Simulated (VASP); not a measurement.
Here is a VASP 6.6.1 calculation.

INCAR

```
SYSTEM = MoSeS
PREC = Accurate
ENCUT = 400
EDIFF = 1E-6
ISMEAR = 0
SIGMA = 0.04
LREAL = .FALSE.
LASPH = .TRUE.
NELM = 120
ALGO = Normal
ISIF = 2
LWAVE = .FALSE.
LCHARG = .TRUE.
LDIPOL = .TRUE.
IDIPOL = 3
DIPOL = 0.5 0.5 0.702
GGA = PS
IVDW = 13
LELF = .TRUE.
LVHAR = .TRUE.
LVACPOTAV = .TRUE.
NBANDS = 20
GGA_COMPAT = .FALSE.
NELMDL = -8
```

Contents of KPOINTS:

```
Automatic mesh
0
G
  12 12 1
  0 0 0
```

The input POSCAR:

```
MoSeS
1.0
    3.1854252576      0.0000000000      0.0000000000
   -1.5927126288      2.7586591950      0.0000000000
    0.0000000000      0.0000000000     32.8281897116
S Mo Se
1 1 1
Direct
    0.6666666667      0.3333333333      0.6518169425
    0.3333333333      0.6666666667      0.7017130425
    0.6666666667      0.3333333333      0.7532369246
```

Potentials or basis: VASP PAW PBE potentials, release 64 (S, Mo_sv, Se).

The run is started by

```bash
$ cat potpaw_PBE.64/S/POTCAR potpaw_PBE.64/Mo_sv/POTCAR potpaw_PBE.64/Se/POTCAR > POTCAR
$ mpirun -np 1 vasp_std > vasp.out
```

Estimate the band gap on the k mesh.

1.57 eV (least direct gap 1.83 eV).

Predict the dispersion energy per atom.

-0.179 eV.

Forces in eV/Å, atoms in the order of the input:
```
S    0.000  0.000  1.650
Mo   0.000  0.000 -1.686
Se   0.000  0.000  0.037
```

Caveat: the PAW data sets were made with another functional, which shifts forces and pressure a little.

Cost: the PBEsol+D4 single point behind this (3 atoms in its input) took 1.9 min on one MPI rank of Intel Xeon 8481C. The host was shared with other jobs, which can slow a run.
